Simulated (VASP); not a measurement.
# GaP (F-43m) in VASP: notebook

The runs below take GaP through single point, relaxation of cell and atoms, with PBE.

Program: VASP 6.6.1. These are calculated values, not measurements. Logs are shortened: lines on timing, memory, paths and dates and some standing lists are left out, and cuts for length are marked.

## Step 1: The cell of the first run

It takes space group F-43m (No. 216, cubic). The conventional cell has a = 5.506 Å, b = 5.506 Å, c = 5.506 Å, α = 90.00°, β = 90.00°, γ = 90.00°. Ga (site symmetry -43m) has 4 P at 2.38 Å within 3.1 Å. Within 3.1 Å of P (site symmetry -43m) lie 4 Ga at 2.38 Å.

## Step 2: Single point, PBE

The input, INCAR:

```
PREC = Accurate
ENCUT = 500
EDIFF = 1E-6
ISMEAR = 0
SIGMA = 0.02
LREAL = False
LASPH = True
NELM = 120
ALGO = Normal
ISIF = 2
LWAVE = False
LCHARG = True
GGA = PE
LELF = True
LVHAR = True
NBANDS = 16
GGA_COMPAT = False
```

The input, KPOINTS:

```
regular mesh
0
Gamma
  8 8 8
```

The input, POSCAR:

```
GaP
1.0
    0.0000000000      2.7529819224      2.7529819224
    2.7529819224      0.0000000000      2.7529819224
    2.7529819224      2.7529819224      0.0000000000
Ga P
1 1
Direct
    0.0000000000      0.0000000000      0.0000000000
    0.2500000000      0.2500000000      0.2500000000
```

Potentials or basis: VASP PAW PBE potentials, release 64 (Ga_d, P).

The run is started by

```
$ cat potpaw_PBE.64/Ga_d/POTCAR potpaw_PBE.64/P/POTCAR > POTCAR
$ mpirun -np 1 vasp_std > vasp.out
```

OUTCAR:

```text
PREC = Accurate
   ENCUT = 500
   EDIFF = 1E-6
   ISMEAR = 0
   LREAL = False
   LASPH = True
   NELM = 120
   ISIF = 2
   GGA = PE

 ion  position               nearest neighbor table
   1  0.000  0.000  0.000-   2 2.38   2 2.38   2 2.38   2 2.38
   2  0.250  0.250  0.250-   1 2.38   1 2.38   1 2.38   1 2.38

  LATTYP: Found a face centered cubic cell.
 ALAT       =     5.5059638448

  Lattice vectors:

 A1 = (   0.0000000000,   2.7529819224,   2.7529819224)
 A2 = (   2.7529819224,   0.0000000000,   2.7529819224)
 A3 = (   2.7529819224,   2.7529819224,   0.0000000000)

Analysis of symmetry for initial positions (statically):
=====================================================================
 Subroutine PRICEL returns:
 Original cell was already a primitive cell.

 Routine SETGRP: Setting up the symmetry group for a
 face centered cubic supercell.

 Subroutine GETGRP returns: Found 24 space group operations
 (whereof 24 operations were pure point group operations)
 out of a pool of 48 trial point group operations.

The static configuration has the point symmetry T_d .

Analysis of symmetry for dynamics (positions and initial velocities):
=====================================================================
 Subroutine PRICEL returns:
 Original cell was already a primitive cell.

 Routine SETGRP: Setting up the symmetry group for a
 face centered cubic supercell.

 Subroutine GETGRP returns: Found 24 space group operations
 (whereof 24 operations were pure point group operations)
 out of a pool of 48 trial point group operations.

The dynamic configuration has the point symmetry T_d .

 Subroutine INISYM returns: Found 24 space group operations
 (whereof 24 operations are pure point group operations),
 and found     1 'primitive' translations

----------------------------------------------------------------------------------------

                                     Primitive cell

  volume of cell :      41.7292

  direct lattice vectors                    reciprocal lattice vectors
     0.000000000  2.752981922  2.752981922    -0.181621243  0.181621243  0.181621243
     2.752981922  0.000000000  2.752981922     0.181621243 -0.181621243  0.181621243
     2.752981922  2.752981922  0.000000000     0.181621243  0.181621243 -0.181621243

  length of vectors
     3.893304372  3.893304372  3.893304372     0.314577221  0.314577221  0.314577221

  position of ions in fractional coordinates (direct lattice)
[... 78 lines left out ...]
   NELM   =    120;   NELMIN=  2; NELMDL= -5     # of ELM steps
   EDIFF  = 0.1E-05   stopping-criterion for ELM
   LREAL  =      F    real-space projection
   EDIFFG = 0.1E-04   stopping-criterion for IOM
   NSW    =      0    number of steps for IOM
   IBRION =     -1    ionic relax: 0-MD 1-quasi-New 2-CG
   NFREE  =      0    steps in history (QN), initial steepest desc. (CG)
   ISIF   =      2    stress and relaxation
   ISYM   =      2    0-nonsym 1-usesym 2-fastsym
   POTIM  = 0.5000    time-step for ionic-motion
   TEBEG  =    0.0;   TEEND  =   0.0 temperature during run
   PSTRESS=    0.0 pullay stress
   NELECT =      18.0000    total number of electrons
   NUPDOWN=      -1.0000    fix difference up-down
   EMIN   =  10.00;   EMAX   =-10.00  energy-range for DOS
   EFERMI =   0.00;   METHOD = LEGACY
   ISMEAR =     0;   SIGMA  =   0.02  broadening in eV -4-tet -1-fermi 0-gaus
   EFERMI_NEDOS =   21; number of points for ismear=-14 and -15
   IALGO  =     38    algorithm
   IMIX   =      4    mixing-type and parameters
     AMIX     =   0.40;   BMIX     =  1.00
     AMIX_MAG =   1.60;   BMIX_MAG =  1.00
  volume/ion in A,a.u.               =      20.86       140.80
  Fermi-wavevector in a.u.,A,eV,Ry     =   1.236950  2.337497 20.817546  1.530046
  Thomas-Fermi vector in A             =   2.371538
   LORBIT       =      0    0 simple, 1 ext, 2 COOP (PROOUT), +10 PAW based schemes
   GGA     = PE    functional components
   LHFCALC =     F    Hartree Fock is set to
   AEXX    =    0.0000 exact exchange contribution
   IVDW    =     0    specifies the selected vdW correction
   LEPSILON=     F    determine dielectric tensor
   LRPA    =     F    only Hartree local field effects (RPA)
 non-spin polarized calculation
 Gauss-broadening in eV      SIGMA  =   0.02
  energy-cutoff  :      500.00
  volume of cell :       41.73
 maximum number of plane-waves:      1068
   NGX = 15   NGY = 15   NGZ = 15

 number of electron      18.0000009 magnetization

 Free energy of the ion-electron system (eV)
  ---------------------------------------------------
  ext. energy  EPLUGINS =         0.00000000
  ---------------------------------------------------
  free energy    TOTEN  =        -9.12545989 eV

  energy without entropy =       -9.12545989  energy(sigma->0) =       -9.12545989

 E-fermi :   4.5072     XC(G=0):  -9.6953

 val. band max:        4.3472251219   @ k =   0.0000   0.0000   0.0000
 cond. band min:       5.9232712302   @ k =   0.0000   0.0000   0.0000
 fundamental gap:      1.5760461083
 Fermi energy:         4.5071788584

 k-point     1 :       0.0000    0.0000    0.0000
  band No.  band energies     occupation
      1     -10.1558      2.00000
      2     -10.1558      2.00000
      3     -10.1558      2.00000
      4     -10.0651      2.00000
      5     -10.0651      2.00000
      6      -7.9203      2.00000
[... 433 lines left out ...]
      3     -10.1169      2.00000
      4     -10.0694      2.00000
      5     -10.0584      2.00000
      6      -5.5638      2.00000
[... 8 lines left out ...]
     15      16.2404      0.00000
     16      16.6815      0.00000

 [... further k-points ...]

------------------------ aborting loop because EDIFF is reached ----------------------------------------

  FORCE on cell =-STRESS in cart. coord.  units (eV):
  Direction    XX          YY          ZZ          XY          YZ          ZX
  --------------------------------------------------------------------------------------
  -------------------------------------------------------------------------------------
  Total       -0.0190322     -0.0190322     -0.0190322      0.0000000      0.0000000     -0.0000000
  in kB       -0.7307352     -0.7307352     -0.7307352      0.0000000      0.0000000     -0.0000000
  external PRESSURE =      -0.7307352 kB  Pullay stress =       0.0000000 kB

 VOLUME and BASIS-vectors are now :
 -----------------------------------------------------------------------------
  energy-cutoff  :      500.00
  volume of cell :       41.73
      direct lattice vectors                 reciprocal lattice vectors
     0.000000000  2.752981922  2.752981922    -0.181621243  0.181621243  0.181621243
     2.752981922  0.000000000  2.752981922     0.181621243 -0.181621243  0.181621243
     2.752981922  2.752981922  0.000000000     0.181621243  0.181621243 -0.181621243

 POSITION                                       TOTAL-FORCE (eV/Angst)
 -----------------------------------------------------------------------------------
      0.00000      0.00000      0.00000         0.000000      0.000000      0.000000
      1.37649      1.37649      1.37649        -0.000000     -0.000000     -0.000000
 -----------------------------------------------------------------------------------
    total drift:                                0.000001      0.000001      0.000001

  FREE ENERGIE OF THE ION-ELECTRON SYSTEM (eV)
  ---------------------------------------------------
  free  energy   TOTEN  =        -9.1254598905 eV

  energy  without entropy=       -9.1254598905  energy(sigma->0) =       -9.12545989
```

OSZICAR:

```text
N       E                     dE             d eps       ncg     rms          rms(c)
DAV:   1     0.805712472831E+02    0.80571E+02   -0.88267E+03   960   0.160E+03
DAV:   2    -0.291114325684E+01   -0.83482E+02   -0.79683E+02  1048   0.309E+02
DAV:   3    -0.928010870389E+01   -0.63690E+01   -0.63461E+01  1168   0.654E+01
DAV:   4    -0.938426456537E+01   -0.10416E+00   -0.10413E+00  1168   0.908E+00
DAV:   5    -0.938624031496E+01   -0.19757E-02   -0.19757E-02  1160   0.110E+00    0.411E+00
DAV:   6    -0.914936833074E+01    0.23687E+00   -0.37835E-01  1416   0.101E+01    0.270E+00
DAV:   7    -0.912455934394E+01    0.24809E-01   -0.89391E-02  1232   0.196E+00    0.109E+00
DAV:   8    -0.912490299142E+01   -0.34365E-03   -0.12971E-02  1088   0.136E+00    0.174E-01
DAV:   9    -0.912530951417E+01   -0.40652E-03   -0.13180E-03  1208   0.505E-01    0.828E-02
DAV:  10    -0.912538625539E+01   -0.76741E-04   -0.11247E-04  1416   0.109E-01    0.418E-02
DAV:  11    -0.912546026495E+01   -0.74010E-04   -0.10237E-04  1104   0.836E-02    0.507E-03
DAV:  12    -0.912545989049E+01    0.37445E-06   -0.28661E-06  1136   0.216E-02
   1 F= -.91254599E+01 E0= -.91254599E+01  d E =-.110013E-31
```

stdout:

```text
POSCAR found type information on POSCAR GaP
 POSCAR found :  2 types and       2 ions
 scaLAPACK will be used
 LDA part: xc-table for (Slater+PW92), standard interpolation
 POSCAR, INCAR and KPOINTS ok, starting setup
 FFT: planning ... GRIDC
 FFT: planning ... GRID_SOFT
 FFT: planning ... GRID
 WAVECAR not read
 entering main loop
```

Wall time 17 s (1 thread of Intel Xeon 8481C, shared host); peak memory 0.16 GiB.

Results:

```yaml
Free_energy: -9.1255 eV
Pressure: -0.1 GPa
Band_gap_on_the_k_mesh: 1.58 eV
```

## Step 3: Relaxation of cell and atoms, PBE

This run uses another cell than the first one, of 20.25 Å³/atom.

The input, INCAR:

```
PREC = Accurate
ENCUT = 500
EDIFF = 1E-7
ISMEAR = 0
SIGMA = 0.02
LREAL = False
LASPH = True
NELM = 120
ALGO = Normal
ISIF = 3
LWAVE = False
LCHARG = False
GGA = PE
IBRION = 2
NSW = 100
EDIFFG = -0.002
GGA_COMPAT = False
NELMIN = 4
```

KPOINTS is that of step 2.

The input, POSCAR:

```
GaP
1.0
    0.0000000000      2.7255000000      2.7255000000
    2.7255000000      0.0000000000      2.7255000000
    2.7255000000      2.7255000000      0.0000000000
Ga P
1 1
Direct
    0.0000000000      0.0000000000      0.0000000000
    0.2500000000      0.2500000000      0.2500000000
```

Potentials or basis: VASP PAW PBE potentials, release 64 (Ga_d, P).

The run is started by

```
$ cat potpaw_PBE.64/Ga_d/POTCAR potpaw_PBE.64/P/POTCAR > POTCAR
$ mpirun -np 1 vasp_std > vasp.out
```

OUTCAR:

```text
PREC = Accurate
   ENCUT = 500
   EDIFF = 1E-7
   ISMEAR = 0
   LREAL = False
   LASPH = True
   NELM = 120
   ISIF = 3
   GGA = PE
   IBRION = 2
   NSW = 100
   EDIFFG = -0.002
   NELMIN = 4

 ion  position               nearest neighbor table
   1  0.000  0.000  0.000-   2 2.36   2 2.36   2 2.36   2 2.36
   2  0.250  0.250  0.250-   1 2.36   1 2.36   1 2.36   1 2.36

  LATTYP: Found a face centered cubic cell.
 ALAT       =     5.4510000000

  Lattice vectors:

 A1 = (   0.0000000000,   2.7255000000,   2.7255000000)
 A2 = (   2.7255000000,   0.0000000000,   2.7255000000)
 A3 = (   2.7255000000,   2.7255000000,   0.0000000000)

Analysis of symmetry for initial positions (statically):
=====================================================================
 Subroutine PRICEL returns:
 Original cell was already a primitive cell.

 Routine SETGRP: Setting up the symmetry group for a
 face centered cubic supercell.

 Subroutine GETGRP returns: Found 24 space group operations
 (whereof 24 operations were pure point group operations)
 out of a pool of 48 trial point group operations.

The static configuration has the point symmetry T_d .

Analysis of symmetry for dynamics (positions and initial velocities):
=====================================================================
 Subroutine PRICEL returns:
 Original cell was already a primitive cell.

 Routine SETGRP: Setting up the symmetry group for a
 face centered cubic supercell.

 Subroutine GETGRP returns: Found 24 space group operations
 (whereof 24 operations were pure point group operations)
 out of a pool of 48 trial point group operations.

The dynamic configuration has the point symmetry T_d .

 Subroutine INISYM returns: Found 24 space group operations
 (whereof 24 operations are pure point group operations),
 and found     1 'primitive' translations

----------------------------------------------------------------------------------------

                                     Primitive cell

  volume of cell :      40.4919

  direct lattice vectors                    reciprocal lattice vectors
     0.000000000  2.725500000  2.725500000    -0.183452578  0.183452578  0.183452578
     2.725500000  0.000000000  2.725500000     0.183452578 -0.183452578  0.183452578
     2.725500000  2.725500000  0.000000000     0.183452578  0.183452578 -0.183452578

  length of vectors
     3.854439064  3.854439064  3.854439064     0.317749185  0.317749185  0.317749185

  position of ions in fractional coordinates (direct lattice)
     0.000000000  0.000000000  0.000000000
     0.250000000  0.250000000  0.250000000

  ion indices of the primitive-cell ions
   primitive index   ion index
                 1           1
                 2           2

----------------------------------------------------------------------------------------

 KPOINTS: regular mesh

Automatic generation of k-mesh.
 Grid dimensions read from file:
 generate k-points for:    8    8    8

 Generating k-lattice:

  Cartesian coordinates                     Fractional coordinates (reciprocal lattice)
    -0.022931572  0.022931572  0.022931572     0.125000000  0.000000000  0.000000000
     0.022931572 -0.022931572  0.022931572     0.000000000  0.125000000  0.000000000
[... 51 lines left out ...]
   ICHARG =      2    charge: 1-file 2-atom 10-const
   ISPIN  =      1    spin polarized calculation?
   LNONCOLLINEAR =      F non collinear calculations
   LSORBIT =      F    spin-orbit coupling
   LASPH  =      T    aspherical Exc in radial PAW
   ENCUT  =  500.0 eV  36.75 Ry    6.06 a.u.   7.03  7.03  7.03*2*pi/ulx,y,z
   NELM   =    120;   NELMIN=  4; NELMDL= -5     # of ELM steps
   EDIFF  = 0.1E-06   stopping-criterion for ELM
   LREAL  =      F    real-space projection
   EDIFFG = -.2E-02   stopping-criterion for IOM
   NSW    =    100    number of steps for IOM
   IBRION =      2    ionic relax: 0-MD 1-quasi-New 2-CG
   NFREE  =      1    steps in history (QN), initial steepest desc. (CG)
   ISIF   =      3    stress and relaxation
   ISYM   =      2    0-nonsym 1-usesym 2-fastsym
   POTIM  = 0.5000    time-step for ionic-motion
   TEBEG  =    0.0;   TEEND  =   0.0 temperature during run
   PSTRESS=    0.0 pullay stress
   NELECT =      18.0000    total number of electrons
   NUPDOWN=      -1.0000    fix difference up-down
   EMIN   =  10.00;   EMAX   =-10.00  energy-range for DOS
   EFERMI =   0.00;   METHOD = LEGACY
   ISMEAR =     0;   SIGMA  =   0.02  broadening in eV -4-tet -1-fermi 0-gaus
   EFERMI_NEDOS =   21; number of points for ismear=-14 and -15
   IALGO  =     38    algorithm
   IMIX   =      4    mixing-type and parameters
     AMIX     =   0.40;   BMIX     =  1.00
     AMIX_MAG =   1.60;   BMIX_MAG =  1.00
  volume/ion in A,a.u.               =      20.25       136.63
  Fermi-wavevector in a.u.,A,eV,Ry     =   1.249423  2.361067 21.239480  1.561058
  Thomas-Fermi vector in A             =   2.383464
   LORBIT       =      0    0 simple, 1 ext, 2 COOP (PROOUT), +10 PAW based schemes
   GGA     = PE    functional components
   LHFCALC =     F    Hartree Fock is set to
   AEXX    =    0.0000 exact exchange contribution
   IVDW    =     0    specifies the selected vdW correction
   LEPSILON=     F    determine dielectric tensor
   LRPA    =     F    only Hartree local field effects (RPA)
 conjugate gradient relaxation of ions
 non-spin polarized calculation
 Gauss-broadening in eV      SIGMA  =   0.02
  energy-cutoff  :      500.00
  volume of cell :       40.49
 maximum number of plane-waves:      1056
   NGX = 13   NGY = 13   NGZ = 13

--------------------------------------- Ionic step        1  -------------------------------------------

 number of electron      18.0000016 magnetization

 Free energy of the ion-electron system (eV)
  ---------------------------------------------------
  ext. energy  EPLUGINS =         0.00000000
  ---------------------------------------------------
  free energy    TOTEN  =        -9.11618286 eV

  energy without entropy =       -9.11618286  energy(sigma->0) =       -9.11618286

------------------------ aborting loop because EDIFF is reached ----------------------------------------

  FORCE on cell =-STRESS in cart. coord.  units (eV):
  Direction    XX          YY          ZZ          XY          YZ          ZX
  --------------------------------------------------------------------------------------
  -------------------------------------------------------------------------------------
  Total        0.6184581      0.6184581      0.6184581      0.0000000      0.0000000     -0.0000000
  in kB       24.4710348     24.4710348     24.4710348      0.0000000      0.0000000     -0.0000000
  external PRESSURE =      24.4710348 kB  Pullay stress =       0.0000000 kB
[... 59 lines left out ...]
--------------------------------------- Ionic step        3  -------------------------------------------

 number of electron      18.0000010 magnetization

 Free energy of the ion-electron system (eV)
  ---------------------------------------------------
  ext. energy  EPLUGINS =         0.00000000
  ---------------------------------------------------
  free energy    TOTEN  =        -9.12523055 eV

  energy without entropy =       -9.12523055  energy(sigma->0) =       -9.12523055

 E-fermi :   4.4423     XC(G=0):  -9.6969

 val. band max:        4.3517699918   @ k =   0.0000   0.0000   0.0000
 cond. band min:       5.9312453711   @ k =   0.0000   0.0000   0.0000
 fundamental gap:      1.5794753793
 Fermi energy:         4.4423233094

 k-point     1 :       0.0000    0.0000    0.0000
  band No.  band energies     occupation
      1     -10.1525      2.00000
      2     -10.1525      2.00000
      3     -10.1525      2.00000
      4     -10.0617      2.00000
      5     -10.0617      2.00000
      6      -7.9189      2.00000
      7       4.3518      2.00000
      8       4.3518      2.00000
      9       4.3518      2.00000
     10       5.9312      0.00000
     11       8.2472      0.00000
     12       8.2472      0.00000
     13       8.2472      0.00000
[... 354 lines left out ...]
  band No.  band energies     occupation
      1     -10.2311      2.00000
      2     -10.1244      2.00000
      3     -10.1136      2.00000
      4     -10.0661      2.00000
      5     -10.0550      2.00000
      6      -5.5609      2.00000
      7      -1.9222      2.00000
      8       1.2672      2.00000
      9       2.4979      2.00000
     10       7.7194      0.00000
     11       8.6704      0.00000
     12      10.7244      0.00000
     13      12.1873      0.00000

 [... further k-points ...]

------------------------ aborting loop because EDIFF is reached ----------------------------------------

  FORCE on cell =-STRESS in cart. coord.  units (eV):
  Direction    XX          YY          ZZ          XY          YZ          ZX
  --------------------------------------------------------------------------------------
  -------------------------------------------------------------------------------------
  Total       -0.0001797     -0.0001797     -0.0001797      0.0000000      0.0000000      0.0000000
  in kB       -0.0069014     -0.0069014     -0.0069014      0.0000000      0.0000000      0.0000000
  external PRESSURE =      -0.0069014 kB  Pullay stress =       0.0000000 kB
[... 17 lines left out ...]
  FREE ENERGIE OF THE ION-ELECTRON SYSTEM (eV)
  ---------------------------------------------------
  free  energy   TOTEN  =        -9.1252305531 eV

  energy  without entropy=       -9.1252305531  energy(sigma->0) =       -9.12523055

 reached required accuracy - stopping structural energy minimisation
```

Wall time 44 s (1 thread of Intel Xeon 8481C, shared host); peak memory 0.16 GiB.

Results:

| Item | Value |
| --- | --- |
| Free energy | -9.1252 eV |
| Relaxed volume | 20.86 Å³/atom |
| Relaxed cell | a = 3.893 Å, b = 3.893 Å, c = 3.893 Å, α = 60.00°, β = 60.00°, γ = 60.00° |
| Space group after relaxing (to 0.1 Å) | F-43m (No. 216) |
| Energy gained by relaxing | 4.5 meV/atom |
| Ionic steps | 3 |
| Pressure after relaxing | 0.0 GPa |
| Band gap on the k mesh | 1.58 eV |

The path:
```csv
step,energy change (eV),largest force (eV/Å),pressure (GPa),volume (Å³)
1,0.0000,0.0000,2.45,40.49
2,-0.0069,0.0000,-1.08,42.33
3,-0.0090,0.0000,0.00,41.71
```

Final structure:
```
Ga P
1.0
     0.00000    2.75259    2.75259
     2.75259    0.00000    2.75259
     2.75259    2.75259    0.00000
Ga P
1 1
Direct
  0.00000 0.00000 0.00000
  0.25000 0.25000 0.25000
```

A k mesh can miss the band edges.
